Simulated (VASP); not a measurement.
WS2, 3 atoms in the cell. The cell holds a slab with vacuum, 3 atoms: a = 3.180 Å, b = 3.180 Å, c = 30.833 Å, α = 90.00°, β = 90.00°, γ = 120.00°. 

```yaml
Program: VASP 6.6.1
Task: single point
Functional: PBEsol
Potentials_or_basis: VASP PAW PBE potentials, release 64 (W_sv, S)
Cutoff: 520 eV
k_mesh: 6 × 6 × 1
Occupations: gaussian, width 0.01 eV
Spin: no spin polarisation
Dipole_correction: yes
Further_INCAR_settings: ALGO = Normal; EDIFF = 1e-06; NBANDS = 20
```

Potentials or basis: VASP PAW PBE potentials, release 64 (W_sv, S).

Command:

```console
$ cat potpaw_PBE.64/W_sv/POTCAR potpaw_PBE.64/S/POTCAR > POTCAR
$ mpirun -np 1 vasp_std > vasp.out
```

Hardware: 1 thread of Intel(R) Xeon(R) Platinum 8488C (Sapphire Rapids), with other jobs on the host.

**Question.** Estimate the wall time of this run.

**Answer.** Run time: 90 s on 1 thread of Intel(R) Xeon(R) Platinum 8488C (Sapphire Rapids), on a shared host, peak memory 0.35 GiB. Counts: scf iterations 24, k points 7.
